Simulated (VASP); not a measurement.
A run of VASP 6.6.1 is set up as follows.

INCAR

```
SYSTEM = GaF
PREC = Accurate
ENCUT = 600
EDIFF = 1E-8
ISMEAR = 0
SIGMA = 0.01
LREAL = .FALSE.
LASPH = .TRUE.
NELM = 120
ALGO = Normal
ISIF = 2
LWAVE = .FALSE.
LCHARG = .FALSE.
GGA = PS
IBRION = 8
NSW = 1
LEPSILON = .TRUE.
GGA_COMPAT = .FALSE.
```

The input KPOINTS:

```
Automatic mesh
0
G
  7 7 7
  0 0 0
```

The input POSCAR:

```
GaF
1.0
    0.0000000000      2.5769602800      2.5769602800
    2.5769602800      0.0000000000      2.5769602800
    2.5769602800      2.5769602800      0.0000000000
Ga F
1 1
Direct
    0.2500000000      0.2500000000      0.2500000000
    0.0000000000      0.0000000000      0.0000000000
```

Potentials or basis: VASP PAW PBE potentials, release 64 (Ga_d, F).

Launch:

```sh
$ cat potpaw_PBE.64/Ga_d/POTCAR potpaw_PBE.64/F/POTCAR > POTCAR
$ mpirun -np 1 vasp_std > vasp.out
```

(1) Estimate the electronic dielectric tensor (diagonal).

(2) What does it give for the Born charges (mean of the diagonal)?

(3) Predict the highest phonon frequency at Γ, LO-TO splitting left out.

Answers

(1) 9.97.

(2) Ga +1.31; F -1.31 e.

(3) 162 cm⁻¹.

Caveat: the cell stands under pressure or tension, which shifts response properties.

The PBEsol phonon run behind this took 12 min of wall time on one MPI rank of Intel Xeon 8259CL. The host was shared with other jobs.
